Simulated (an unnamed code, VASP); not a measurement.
**One calculation of LiF, two programs**

```
CELL_PARAMETERS angstrom
1.47986 -2.56639 0.00000
1.47986 2.56639 0.00000
0.00000 0.00000 7.35565
ATOMIC_POSITIONS crystal
Li 0.00000 0.50000 0.33337
Li 0.50000 0.00000 0.66663
Li 0.50000 0.50000 0.00000
F 0.50000 0.00000 0.16665
F 0.00000 0.50000 0.83335
F 0.00000 0.00000 0.50000
```

Alike in both runs: functional PBE; k mesh 6 × 6 × 4; occupations gaussian, width 0.1 eV; no spin polarisation.

The unnamed code relaxed the structure, and its values are those at the end. VASP's run is a single point on that final structure, the one shown.

|  | VASP | unnamed code |
| --- | --- | --- |
| version | VASP 6.6.1 | unnamed code |
| potentials or method | VASP PAW PBE potentials, release 64 (Li_sv, F) | scalar-relativistic, plane waves, PAW |
| plane-wave cutoff (eV) | 520 | 420 |
| valence electrons in the cell | 30 | 30 |

The unnamed code gave:

| Quantity | Value |
| --- | --- |
| gap on the k mesh at the Fermi level (eV) | 7.78 |
| least direct gap on the mesh (eV) | 7.81 |

Question: Estimate VASP's values.

Answer: gap on the k mesh at the Fermi level (eV): 7.77; least direct gap on the mesh (eV): 7.80.

Noted on VASP's run: the cutoff is under 1.25 times that of the potentials, so the pressure is a little rough.

Cost of the runs:

- unnamed code: 30 s of wall time on 1 thread of an Arm Neoverse V1, started by `dft run input.yaml --threads 1 --pin off --max-ram 2560MiB --backend cpu --events-out ev --progress --plain --runs-dir out`.

Each run was timed once on a host shared with other jobs, which can slow it. The unnamed code's time covers its whole relaxation, of 8 steps. The unnamed code was a development build. These times show the scale of the cost.
